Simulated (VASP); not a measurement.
# CrSiS (P-6m2) in VASP: further runs

CrSiS is run at these levels: PBE; tasks: single point, relaxation of cell and atoms.

Program: VASP 6.6.1. These are calculated values, not measurements. Logs are shortened: lines on timing, memory, paths and dates and some standing lists are left out, and cuts for length are marked.

### 1 The cell of the first run

It takes space group P-6m2 (No. 187, hexagonal). The conventional cell has a = 3.978 Å, b = 3.978 Å, c = 3.018 Å, α = 90.00°, β = 90.00°, γ = 120.00°. Within 3.1 Å of Cr (site symmetry -6m2) lie 3 S at 2.30 Å and 6 Si at 2.75 Å and 2 Cr at 3.02 Å. Within 3.6 Å of Si (site symmetry -6m2) lie 6 S at 2.75 Å and 6 Cr at 2.75 Å and 2 Si at 3.02 Å. S (site symmetry -6m2) has 3 Cr at 2.30 Å and 6 Si at 2.75 Å and 2 S at 3.02 Å within 3.1 Å.

The cell was generated, and may not be a known phase.

### 2 Single point, PBE, collinear spin, ferromagnetic start

File INCAR:

```
  ALGO = Normal
  EDIFF = 1E-6
  ENCUT = 500
  GGA = PE
  GGA_COMPAT = False
  ISIF = 2
  ISMEAR = 0
  ISPIN = 2
  LASPH = True
  LCHARG = False
  LMAXMIX = 4
  LORBIT = 11
  LREAL = False
  LWAVE = False
  MAGMOM = 3 0 0
  NBANDS = 22
  NELM = 200
  PREC = Accurate
  SIGMA = 0.15
```

File KPOINTS:

```
k-points
0
Gamma
  4 4 4
```

File POSCAR:

```
CrSiS
1.0
    3.9777993590      0.0000000000      0.0000000000
   -1.9888996795      3.4448752961      0.0000000000
    0.0000000000      0.0000000000      3.0177827819
Cr Si S
1 1 1
Direct
    0.3333333333      0.6666666667      0.0000000000
    0.6666666667      0.3333333333      0.5000000000
    0.0000000000      0.0000000000      0.0000000000
```

Potentials or basis: VASP PAW PBE potentials, release 64 (Cr_pv, Si, S).

On the command line:

```bash
$ cat potpaw_PBE.64/Cr_pv/POTCAR potpaw_PBE.64/Si/POTCAR potpaw_PBE.64/S/POTCAR > POTCAR
$ mpirun -np 1 vasp_std > vasp.out
```

OUTCAR:

```text
EDIFF = 1E-6
   ENCUT = 500
   GGA = PE
   ISIF = 2
   ISMEAR = 0
   ISPIN = 2
   LASPH = True
   LORBIT = 11
   LREAL = False
   NELM = 200
   PREC = Accurate

 ion  position               nearest neighbor table
   1  0.333  0.667  0.000-   3 2.30   3 2.30   3 2.30   2 2.75   2 2.75   2 2.75   2 2.75   2 2.75
                             2 2.75
   2  0.667  0.333  0.500-   1 2.75   1 2.75   3 2.75   3 2.75   1 2.75   1 2.75   3 2.75   3 2.75
                             3 2.75   3 2.75   1 2.75   1 2.75
   3  0.000  0.000  0.000-   1 2.30   1 2.30   1 2.30   2 2.75   2 2.75   2 2.75   2 2.75   2 2.75
                             2 2.75

  LATTYP: Found a hexagonal cell.
 ALAT       =     3.9777993590
 C/A-ratio  =     0.7586563598

  Lattice vectors:

 A1 = (   3.9777993590,   0.0000000000,   0.0000000000)
 A2 = (  -1.9888996795,   3.4448752961,   0.0000000000)
 A3 = (   0.0000000000,   0.0000000000,   3.0177827819)

Analysis of symmetry for initial positions (statically):
=====================================================================
 Subroutine PRICEL returns:
 Original cell was already a primitive cell.

 Routine SETGRP: Setting up the symmetry group for a
 hexagonal supercell.

 Subroutine GETGRP returns: Found 12 space group operations
 (whereof 12 operations were pure point group operations)
 out of a pool of 24 trial point group operations.

The static configuration has the point symmetry D_3h.

Analysis of symmetry for dynamics (positions and initial velocities):
=====================================================================
 Subroutine PRICEL returns:
 Original cell was already a primitive cell.

 Routine SETGRP: Setting up the symmetry group for a
 hexagonal supercell.

 Subroutine GETGRP returns: Found 12 space group operations
 (whereof 12 operations were pure point group operations)
 out of a pool of 24 trial point group operations.

The dynamic configuration has the point symmetry D_3h.

Analysis of structural, dynamic, and magnetic symmetry:
=====================================================================
 Subroutine PRICEL returns:
 Original cell was already a primitive cell.

 Routine SETGRP: Setting up the symmetry group for a
 hexagonal supercell.

 Subroutine GETGRP returns: Found 12 space group operations
 (whereof 12 operations were pure point group operations)
 out of a pool of 24 trial point group operations.

The overall configuration has the point symmetry D_3h.

 Subroutine INISYM returns: Found 12 space group operations
 (whereof 12 operations are pure point group operations),
 and found     1 'primitive' translations

----------------------------------------------------------------------------------------

                                     Primitive cell

  volume of cell :      41.3527

  direct lattice vectors                    reciprocal lattice vectors
     3.977799359  0.000000000  0.000000000     0.251395284  0.145143135  0.000000000
    -1.988899680  3.444875296  0.000000000     0.000000000  0.290286270  0.000000000
     0.000000000  0.000000000  3.017782782     0.000000000  0.000000000  0.331369112

  length of vectors
     3.977799359  3.977799359  3.017782782     0.290286270  0.290286270  0.331369112

  position of ions in fractional coordinates (direct lattice)
     0.333333333  0.666666667  0.000000000
     0.666666667  0.333333333  0.500000000
     0.000000000  0.000000000  0.000000000

  ion indices of the primitive-cell ions
   primitive index   ion index
                 1           1
                 2           2
                 3           3

----------------------------------------------------------------------------------------

 KPOINTS: k-points

Automatic generation of k-mesh.
 Grid dimensions read from file:
 generate k-points for:    4    4    4

 Generating k-lattice:

  Cartesian coordinates                     Fractional coordinates (reciprocal lattice)
     0.062848821  0.036285784  0.000000000     0.250000000  0.000000000  0.000000000
     0.000000000  0.072571567  0.000000000     0.000000000  0.250000000  0.000000000
     0.000000000  0.000000000  0.082842278     0.000000000  0.000000000  0.250000000

  Length of vectors
     0.072571567  0.072571567  0.082842278

  Shift w.r.t. Gamma in fractional coordinates (k-lattice)
     0.000000000  0.000000000  0.000000000

 Subroutine IBZKPT returns following result:
 ===========================================

 Found     12 irreducible k-points:

 Following reciprocal coordinates:
            Coordinates               Weight
  0.000000  0.000000  0.000000      1.000000
  0.250000  0.000000  0.000000      6.000000
  0.500000  0.000000  0.000000      3.000000
  0.250000  0.250000  0.000000      6.000000
  0.000000  0.000000  0.250000      2.000000
  0.250000  0.000000  0.250000     12.000000
  0.500000  0.000000  0.250000      6.000000
  0.250000  0.250000  0.250000     12.000000
  0.000000  0.000000  0.500000      1.000000
  0.250000  0.000000  0.500000      6.000000
  0.500000  0.000000  0.500000      3.000000
  0.250000  0.250000  0.500000      6.000000
   k-points           NKPTS =     12   k-points in BZ     NKDIM =     12   number of bands    NBANDS=     22
   number of dos      NEDOS =    301   number of ions     NIONS =      3
   total plane-waves  NPLWV =  21600
   dimension x,y,z NGX =    30 NGY =   30 NGZ =   24
   dimension x,y,z NGXF=    60 NGYF=   60 NGZF=   48
   ions per type =               1   1   1
   NGX,Y,Z   is equivalent  to a cutoff of  12.54, 12.54, 13.22 a.u.
   NGXF,Y,Z  is equivalent  to a cutoff of  25.08, 25.08, 26.44 a.u.
 SYSTEM =  unknown system
   PREC   = accura    normal or accurate (medium, high low for compatibility)
   ISTART =      0    job   : 0-new  1-cont  2-samecut
   ICHARG =      2    charge: 1-file 2-atom 10-const
   ISPIN  =      2    spin polarized calculation?
   LNONCOLLINEAR =      F non collinear calculations
   LSORBIT =      F    spin-orbit coupling
   LASPH  =      T    aspherical Exc in radial PAW
   ENCUT  =  500.0 eV  36.75 Ry    6.06 a.u.   7.25  7.25  5.50*2*pi/ulx,y,z
   NELM   =    200;   NELMIN=  2; NELMDL= -5     # of ELM steps
   EDIFF  = 0.1E-05   stopping-criterion for ELM
   LREAL  =      F    real-space projection
   EDIFFG = 0.1E-04   stopping-criterion for IOM
   NSW    =      0    number of steps for IOM
   IBRION =     -1    ionic relax: 0-MD 1-quasi-New 2-CG
   NFREE  =      0    steps in history (QN), initial steepest desc. (CG)
   ISIF   =      2    stress and relaxation
   ISYM   =      2    0-nonsym 1-usesym 2-fastsym
   POTIM  = 0.5000    time-step for ionic-motion
   TEBEG  =    0.0;   TEEND  =   0.0 temperature during run
   PSTRESS=    0.0 pullay stress
   NELECT =      22.0000    total number of electrons
   NUPDOWN=      -1.0000    fix difference up-down
   EMIN   =  10.00;   EMAX   =-10.00  energy-range for DOS
   EFERMI =   0.00;   METHOD = LEGACY
   ISMEAR =     0;   SIGMA  =   0.15  broadening in eV -4-tet -1-fermi 0-gaus
   EFERMI_NEDOS =   21; number of points for ismear=-14 and -15
   IALGO  =     38    algorithm
   IMIX   =      4    mixing-type and parameters
     AMIX     =   0.40;   BMIX     =  1.00
     AMIX_MAG =   1.60;   BMIX_MAG =  1.00
  volume/ion in A,a.u.               =      13.78        93.02
  Fermi-wavevector in a.u.,A,eV,Ry     =   1.326521  2.506762 23.941616  1.759659
  Thomas-Fermi vector in A             =   2.455902
   LORBIT       =     11    0 simple, 1 ext, 2 COOP (PROOUT), +10 PAW based schemes
   GGA     = PE    functional components
   LHFCALC =     F    Hartree Fock is set to
   AEXX    =    0.0000 exact exchange contribution
   IVDW    =     0    specifies the selected vdW correction
   LEPSILON=     F    determine dielectric tensor
   LRPA    =     F    only Hartree local field effects (RPA)
 spin polarized calculation
 Gauss-broadening in eV      SIGMA  =   0.15
  energy-cutoff  :      500.00
  volume of cell :       41.35
 maximum number of plane-waves:      1080
 NGX is ok and might be reduce to    30
   NGX = 15   NGY = 15   NGZ = 11

 number of electron      22.0000000 magnetization       1.7458395

 Free energy of the ion-electron system (eV)
  ---------------------------------------------------
  ext. energy  EPLUGINS =         0.00000000
  ---------------------------------------------------
  free energy    TOTEN  =       -18.57022942 eV

  energy without entropy =      -18.56007031  energy(sigma->0) =      -18.56514986

 E-fermi :   9.8309     XC(G=0): -11.8769

 val. band max:        9.6942918792   @ k =   0.0000   0.0000   0.0000
 cond. band min:       9.8655782601   @ k =   0.5000   0.0000   0.5000
 fundamental gap:      0.1712863809
 Fermi energy:         9.8309195370

 spin component 1

 k-point     1 :       0.0000    0.0000    0.0000
  band No.  band energies     occupation
      1     -33.9951      1.00000
      2     -33.9951      1.00000
      3     -33.8985      1.00000
      4      -6.1091      1.00000
      5       3.6102      1.00000
      6       3.6102      1.00000
[... 14 lines left out ...]
     21      20.7729      0.00000
     22      21.1726      0.00000

 k-point     2 :       0.2500    0.0000    0.0000
  band No.  band energies     occupation
      1     -33.9998      1.00000
      2     -33.9962      1.00000
      3     -33.8983      1.00000
      4      -5.6313      1.00000
      5       0.8676      1.00000
      6       3.7475      1.00000
[... 14 lines left out ...]
     21      20.1384      0.00000
     22      21.1822      0.00000
[... 208 lines left out ...]
      6       2.6255      1.00000
[... 14 lines left out ...]
     21      21.0442      0.00000
     22      21.5393      0.00000

 k-point    12 :       0.2500    0.2500    0.5000
  band No.  band energies     occupation
      1     -33.9939      1.00000
      2     -33.9903      1.00000
      3     -33.9816      1.00000
      4      -3.5759      1.00000
      5       1.9254      1.00000
      6       3.0115      1.00000
[... 14 lines left out ...]
     21      20.9749      0.00000
     22      21.7672      0.00000
 Fermi energy:         9.8309195370

 spin component 2

 k-point     1 :       0.0000    0.0000    0.0000
  band No.  band energies     occupation
      1     -32.2270      1.00000
      2     -32.2270      1.00000
      3     -32.0921      1.00000
      4      -6.0820      1.00000
      5       3.6753      1.00000
      6       3.8432      1.00000
[... 14 lines left out ...]
     21      20.6905      0.00000
     22      21.1696      0.00000

 k-point     2 :       0.2500    0.0000    0.0000
  band No.  band energies     occupation
      1     -32.2327      1.00000
      2     -32.2283      1.00000
      3     -32.0920      1.00000
      4      -5.6075      1.00000
      5       0.9186      1.00000
      6       3.8845      1.00000
[... 14 lines left out ...]
     21      20.4444      0.00000
     22      21.2775      0.00000
[... 223 lines left out ...]
     21      21.2648      0.00000
     22      21.9451      0.00000

 k-point    12 :       0.2500    0.2500    0.5000
  band No.  band energies     occupation
      1     -32.2263      1.00000
      2     -32.2219      1.00000
      3     -32.1822      1.00000
      4      -3.5672      1.00000
      5       2.0083      1.00000
      6       3.1351      1.00000
[... 14 lines left out ...]
     21      21.1133      0.00000
     22      21.8863      0.00000

------------------------ aborting loop because EDIFF is reached ----------------------------------------

  FORCE on cell =-STRESS in cart. coord.  units (eV):
  Direction    XX          YY          ZZ          XY          YZ          ZX
  --------------------------------------------------------------------------------------
  -------------------------------------------------------------------------------------
  Total        0.0272605      0.0272605     -0.0797004     -0.0000000      0.0000000      0.0000000
  in kB        1.0561850      1.0561850     -3.0879243     -0.0000000      0.0000000      0.0000000
  external PRESSURE =      -0.3251848 kB  Pullay stress =       0.0000000 kB

 VOLUME and BASIS-vectors are now :
 -----------------------------------------------------------------------------
  energy-cutoff  :      500.00
  volume of cell :       41.35
      direct lattice vectors                 reciprocal lattice vectors
     3.977799359  0.000000000  0.000000000     0.251395284  0.145143135  0.000000000
    -1.988899680  3.444875296  0.000000000     0.000000000  0.290286270  0.000000000
     0.000000000  0.000000000  3.017782782     0.000000000  0.000000000  0.331369112

 POSITION                                       TOTAL-FORCE (eV/Angst)
 -----------------------------------------------------------------------------------
     -0.00000      2.29658      0.00000         0.000000     -0.000000      0.000000
      1.98890      1.14829      1.50889        -0.000000      0.000000      0.000000
      0.00000      0.00000      0.00000        -0.000000      0.000000      0.000000
 -----------------------------------------------------------------------------------
    total drift:                                0.000002     -0.000001     -0.000000

  FREE ENERGIE OF THE ION-ELECTRON SYSTEM (eV)
  ---------------------------------------------------
  free  energy   TOTEN  =       -18.5702294235 eV

  energy  without entropy=      -18.5600703059  energy(sigma->0) =      -18.56514986

 total charge

# of ion       s       p       d       tot
------------------------------------------
    1        0.303   6.297   4.259  10.859
    2        0.845   0.682   0.000   1.527
    3        1.352   2.316   0.000   3.668
--------------------------------------------------
tot          2.500   9.296   4.259  16.054

 magnetization (x)

# of ion       s       p       d       tot
------------------------------------------
    1        0.018   0.021   1.725   1.763
    2       -0.010  -0.057   0.000  -0.067
    3        0.001  -0.030   0.000  -0.029
--------------------------------------------------
tot          0.009  -0.067   1.725   1.667
```

Run time: 32 s. Hardware: 1 thread of Intel Xeon (Emerald Rapids), shared host; peak memory 0.18 GiB.

Results:

```yaml
Free_energy: -18.5702 eV
Pressure: 0.0 GPa
Net_moment: 1.75 μB per cell
Site_moments: Cr +1.76; Si -0.07; S -0.03 μB
Valence_electrons_inside_the_program's_atomic_spheres: Cr 10.86; Si 1.53; S 3.67
```

Stress tensor (GPa, compression positive):
```
 0.11  0.00  0.00
 0.00  0.11  0.00
 0.00  0.00 -0.31
```

Caveat: the k points lie up to 0.52 Å⁻¹ apart; a cell with one magnetic atom can't hold antiferromagnetic order, which such compounds often take. With open d or f shells a metallic result of PBE can be an artefact of self-interaction; +U or a hybrid may open a gap.

(Continued in part 2 of 3.)
